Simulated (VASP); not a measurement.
Wanted: the native input for a VASP 6.6.1 run.

```
Task                   : single point
Functional             : r2SCAN
Potentials or basis    : VASP PAW PBE potentials, release 64 (In_d, As)
Cutoff                 : 520 eV
k mesh                 : 2 × 2 × 2
Occupations            : fermi-dirac, width 0.086 eV
Spin                   : no spin polarisation
Dipole correction      : no
Further INCAR settings : LREAL = Auto; ALGO = Normal; EDIFF = 1e-06; NBANDS = 86
```

The system is InAs.

```xyz
16
Lattice="0.0000 5.6829 5.6829 5.6829 0.0000 5.6829 5.6829 5.6829 0.0000" Properties=species:S:1:pos:R:3 pbc="T T T"
In   -0.0315    0.0183   -0.0419
In    2.8069    2.8137   -0.0353
In    2.8492    0.0849    2.8660
In    5.6964    2.9136    2.9038
In    0.0702    2.8911    2.8448
In    2.8441    5.6397    2.9670
In    2.8002    2.7979    5.5963
In    5.7008    5.6120    5.7090
As    2.9357    2.8186    2.8199
As    5.6574    5.5947    2.7475
As    5.7262    2.7710    5.7366
As    8.5705    5.6605    5.5908
As    2.8503    5.7153    5.6609
As    5.6218    8.4729    5.6176
As    5.6152    5.7107    8.6060
As    8.4783    8.6582    8.5635
```

The input as run:

POSCAR

```
InAs
1.0
    0.0000000000      5.6828672107      5.6828672107
    5.6828672107      0.0000000000      5.6828672107
    5.6828672107      5.6828672107      0.0000000000
In As
8 8
Direct
    0.0006961275     -0.0080698701      0.0025323485
   -0.0025021700     -0.0037050839      0.4976281154
    0.0089385337      0.4953771390      0.0059942453
    0.0106442748      0.5003377511      0.5020509708
    0.4984929957      0.0021039555      0.0102421010
    0.5070159821      0.0150806797      0.4853955579
    0.4921879038      0.4925859423      0.0001575789
    0.4944902627      0.5101147700      0.4930476811
    0.2378057501      0.2584020435      0.2581797965
    0.2362237142      0.2472545896      0.7482694637
    0.2447164342      0.7647386150      0.2428814450
    0.2358622770      0.7479428680      0.7601953098
    0.7501418460      0.2459936944      0.2555624557
    0.7451124306      0.2434047724      0.7458444554
    0.7655893299      0.7487840807      0.2393060491
    0.7692782249      0.7376169185      0.7542842092
```

INCAR.step1

```
PREC     = Accurate       # precision mode
ENCUT    = 520            # plane-wave cutoff, eV
ISMEAR   = -1             # smearing method
SIGMA    = 0.086          # smearing width, eV
LREAL    = Auto         
LASPH    = T              # aspherical terms in the spheres
NELM     = 80             # most SCF steps
NBANDS   = 86             # bands
GGA      = PE             # functional
ALGO     = Normal         # electronic algorithm
EDIFF    = 1E-4           # SCF threshold, eV
LWAVE    = T              # write WAVECAR
LCHARG   = F              # write CHGCAR
```

INCAR.step2

```
PREC     = Accurate       # precision mode
ENCUT    = 520            # plane-wave cutoff, eV
EDIFF    = 1E-6           # SCF threshold, eV
ISMEAR   = -1             # smearing method
SIGMA    = 0.086          # smearing width, eV
LREAL    = Auto         
LASPH    = T              # aspherical terms in the spheres
NELM     = 80             # most SCF steps
ALGO     = Normal         # electronic algorithm
ISIF     = 2              # what is computed and relaxed
LWAVE    = F              # write WAVECAR
LCHARG   = F              # write CHGCAR
METAGGA  = R2SCAN         # meta-GGA
LMIXTAU  = T            
NBANDS   = 86             # bands
ISTART   = 1
```

KPOINTS

```
Automatic mesh
0
Gamma
  2 2 2
```

Potentials or basis: VASP PAW PBE potentials, release 64 (In_d, As).

Command:

```console
$ cat potpaw_PBE.64/In_d/POTCAR potpaw_PBE.64/As/POTCAR > POTCAR
$ cp INCAR.step1 INCAR
$ mpirun -np 1 vasp_std > vasp.out
$ cp INCAR.step2 INCAR
$ mpirun -np 1 vasp_std > vasp.out
```

It gave:

- Pressure: 1.8 GPa
- Largest force: 0.551 eV/Å
- Band gap on the k mesh: zero (filled and empty bands touch)

Caveat: the k points lie up to 0.48 Å⁻¹ apart; the PAW data sets were made with another functional, which shifts forces and pressure a little; spin-orbit coupling is left out, which moves the levels of the heavy elements.

It took 11 min on 1 thread of Intel(R) Xeon(R) 6975P-C (Granite Rapids), with other jobs on the host, peak memory 0.6 GiB.
